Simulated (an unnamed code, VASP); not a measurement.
**LiHg2 in VASP and in the unnamed code**

```
CELL_PARAMETERS angstrom
4.86557 0.00000 0.00000
-2.43279 4.21371 0.00000
0.00000 0.00000 3.25552
ATOMIC_POSITIONS crystal
Li 0.00000 0.00000 0.00000
Hg 0.66667 0.33333 0.64100
Hg 0.33333 0.66667 0.35900
```

Alike in both runs: task relaxation of cell and atoms; functional PBE; k mesh 12 × 12 × 14; occupations gaussian, width 0.1 eV; no spin polarisation.

|  | VASP | unnamed code |
| --- | --- | --- |
| version | VASP 6.6.1 | unnamed code |
| potentials or method | VASP PAW PBE potentials, release 64 (Li_sv, Hg) | scalar-relativistic, plane waves, PAW |
| plane-wave cutoff (eV) | 600 | 420 |
| valence electrons in the cell | 27 | 43 |

|  | VASP | unnamed code | unnamed code less VASP |
| --- | --- | --- | --- |
| gap on the k mesh at the Fermi level, each at its own relaxed structure (eV) | none | none | - |
| relaxed volume (Å³/atom) | 22.38 | 22.25 | -0.135 |
| relaxed length of the cell vector where the two differ most in proportion (Å) | 4.877 | 4.866 | -0.0111 |

A gap of «none» marks a metal or a gap that the smearing closes. VASP's potentials hold 27 valence electrons a cell and the unnamed code's 43, so a difference there can come from the potentials and not from the codes.

Spin-orbit coupling is off throughout. Noted on VASP's run: the cutoff is under 1.25 times that of the potentials, so the pressure is a little rough.

How long it took:

- unnamed code: 18 s of wall time on 1 thread of an Intel Xeon 6975P-C (Granite Rapids), started by `dft run input.yaml --threads 1 --pin off --max-ram 3072MiB --backend cpu --events-out ev --progress --plain --runs-dir out`.

Each run was timed once on a shared host, so it is rough. The unnamed code's time covers its whole relaxation, of 2 steps. The unnamed code was a development build. These times show the scale of the cost.
